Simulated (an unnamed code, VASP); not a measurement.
**One calculation of Au, two programs**

Contents of INCAR:

```
PREC = Accurate
ENCUT = 520
EDIFF = 1E-7
ISMEAR = 0
SIGMA = 0.15
LREAL = F
LASPH = T
NELM = 60
ALGO = Fast
ISIF = 2
LWAVE = F
LCHARG = F
NBANDS = 18
```

The input KPOINTS:

```
regular mesh
0
Gamma
  22 22 12
```

File POSCAR:

```
Au
1.0
    1.3280935250     -2.4052250639      0.0000000000
    1.3280935250      2.4052250639      0.0000000000
    0.0000000000      0.0000000000      5.5255786781
Au
2
Direct
    0.6653279700      0.3346720300      0.2500000000
    0.3346720300      0.6653279700      0.7500000000
```

Input for the unnamed code:

```yaml
crystal:
  lattice:
    - [1.328093525, -2.4052250639, 0.0]
    - [1.328093525, 2.4052250639, 0.0]
    - [0.0, 0.0, 5.5255786781]
  atoms:
    - { symbol: Au, position: [0.66532797, 0.33467203, 0.25] }
    - { symbol: Au, position: [0.33467203, 0.66532797, 0.75] }
basis:
  ecutwfc: 420
kpoints:
  mp_grid: { grid: [22, 22, 12] }
hamiltonian:
  xc: lda
scf:
  occupations: { method: gaussian, width: 0.15 }
output:
  forces: true
  stress: true
  eigenvalues: true
```

Alike in both runs: task single point; functional LDA; k mesh 22 × 22 × 12; occupations gaussian, width 0.15 eV; no spin polarisation.

|  | VASP | unnamed code |
| --- | --- | --- |
| version | VASP 6.6.1 | unnamed code |
| potentials or method | VASP PAW LDA potentials, release 64 (Au) | scalar-relativistic, plane waves, PAW |
| plane-wave cutoff (eV) | 520 | 420 |
| valence electrons in the cell | 22 | 38 |

The unnamed code gave:

| Item | Value |
| --- | --- |
| gap on the k mesh at the Fermi level (eV) | none |
| pressure (GPa) | -0.4 |
| traceless stress, the component that is largest in VASP (GPa) | -10.77 |
| rms of the force components (eV/Å) | 0.010 |

Problem. Which values does VASP return?

Solution. gap on the k mesh at the Fermi level (eV): none; pressure (GPa): 0.0; traceless stress, the component that is largest in VASP (GPa): -11.36; rms of the force components (eV/Å): 0.010.

LDA's correlation is that of Perdew and Zunger in VASP and of Perdew and Wang (1992) in the unnamed code. Atom by atom the forces differ by 0.000 eV/Å (rms over components). A gap of «none» marks a metal or a gap that the smearing closes. VASP's potentials hold 22 valence electrons a cell and the unnamed code's 38, so a difference there can come from the potentials and not from the codes.

Spin-orbit coupling is off throughout.
